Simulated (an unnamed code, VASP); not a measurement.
## One calculation of SnO2, two programs

The input POSCAR:

```
SnO2
1.0
    5.2206348477      0.0000000000      0.4237042243
    0.0000000000      4.7307308807      0.0000000000
   -0.4647681276      0.0000000000      5.7264421020
Sn O
4 8
Direct
    0.2499998675      0.5000003546      0.6651216976
    0.7500001325      1.0000003546      0.8348783024
    0.7500001325      0.4999996454      0.3348783024
    0.2499998675     -0.0000003546      0.1651216976
    0.4210818203      0.7701766283      0.8923533852
    0.5789181797      0.2701766283      0.6076466148
    0.5789181797      0.2298233717      0.1076466148
    0.4210818203      0.7298233717      0.3923533852
    0.0789189660      0.2701765317      0.3923530600
    0.9210810340      0.7701765317      0.1076469400
    0.9210810340      0.7298234683      0.6076469400
    0.0789189660      0.2298234683      0.8923530600
```

File INCAR.step1:

```
  PREC = Accurate
  ENCUT = 520
  ISMEAR = 0
  SIGMA = 0.01
  LREAL = F
  LASPH = T
  NELM = 60
  NBANDS = 64
  GGA = PE
  ALGO = Normal
  EDIFF = 1E-4
  LWAVE = T
  LCHARG = F
```

The input INCAR.step2:

```
  PREC = Accurate
  ENCUT = 520
  EDIFF = 1E-7
  ISMEAR = 0
  SIGMA = 0.01
  LREAL = F
  LASPH = T
  NELM = 60
  ALGO = Normal
  ISIF = 2
  LWAVE = F
  LCHARG = F
  METAGGA = R2SCAN
  LMIXTAU = T
  NBANDS = 64
  ISTART = 1
```

Contents of KPOINTS:

```
Automatic mesh
0
Gamma
  6 6 4
```

Input for the unnamed code:

```yaml
crystal:
  lattice:
    - [5.2206348477, 0.0, 0.4237042243]
    - [0.0, 4.7307308807, 0.0]
    - [-0.4647681276, 0.0, 5.726442102]
  atoms:
    - { symbol: Sn, position: [0.2499998675, 0.5000003546, 0.6651216976] }
    - { symbol: Sn, position: [0.7500001325, 1.0000003546, 0.8348783024] }
    - { symbol: Sn, position: [0.7500001325, 0.4999996454, 0.3348783024] }
    - { symbol: Sn, position: [0.2499998675, -3.546e-07, 0.1651216976] }
    - { symbol: O, position: [0.4210818203, 0.7701766283, 0.8923533852] }
    - { symbol: O, position: [0.5789181797, 0.2701766283, 0.6076466148] }
    - { symbol: O, position: [0.5789181797, 0.2298233717, 0.1076466148] }
    - { symbol: O, position: [0.4210818203, 0.7298233717, 0.3923533852] }
    - { symbol: O, position: [0.078918966, 0.2701765317, 0.39235306] }
    - { symbol: O, position: [0.921081034, 0.7701765317, 0.10764694] }
    - { symbol: O, position: [0.921081034, 0.7298234683, 0.60764694] }
    - { symbol: O, position: [0.078918966, 0.2298234683, 0.89235306] }
kpoints:
  mp_grid: { grid: [6, 6, 4] }
  band_path:
    path:
      - [0.0, 0.0, 0.0]
      - [0.0, -0.5, 0.0]
      - [-1.0145e-06, -0.5, 0.5]
      - [-1.0145e-06, 0.0, 0.5]
      - [-0.5, 0.0, 0.0]
      - [-0.5, -0.5, 0.0]
      - [-0.5000010145, -0.5, 0.5]
      - [-0.5000010145, 0.0, 0.5]
      - [0.0, 0.380208, 0.0]
    npoints: 1
hamiltonian:
  xc: r2scan
scf:
  occupations: { method: fixed }
  n_extra_bands: 7
output:
  forces: true
  stress: true
  eigenvalues: true
```

Alike in both runs: task single point; functional r2SCAN; k mesh 6 × 6 × 4; no spin polarisation.

```csv
,VASP,unnamed code
version,VASP 6.6.1,unnamed code
potentials or method,"VASP PAW PBE potentials, release 64 (Sn_d, O)","plane waves, PAW"
plane-wave cutoff (eV),520,500
occupations,"gaussian, width 0.01 eV",fixed
valence electrons in the cell,104,104
```

VASP gave:

```
gap on the k mesh at the Fermi level (eV)                     : 2.10
pressure (GPa)                                                : 1.1
traceless stress, the component that is largest in VASP (GPa) : 0.18
rms of the force components (eV/Å)                            : 0.012
```

Question: Which values does the unnamed code return?

Answer: gap on the k mesh at the Fermi level (eV): 2.08; pressure (GPa): 0.0; traceless stress, the component that is largest in VASP (GPa): 0.01; rms of the force components (eV/Å): 0.001.

VASP's potentials were made for PBE, not for r2SCAN. Atom by atom the forces differ by 0.013 eV/Å (rms over components). The unnamed code's warnings: structure snapped to symmetry.

How long it took:

- unnamed code: 32 s of wall time on 1 NVIDIA H100 GPU, with 2 threads of an AMD EPYC 7R13 (Zen 3).

Each run was timed once on a host shared with other jobs, which can slow it. A run may also have computed things that aren't shown. The unnamed code was a development build.
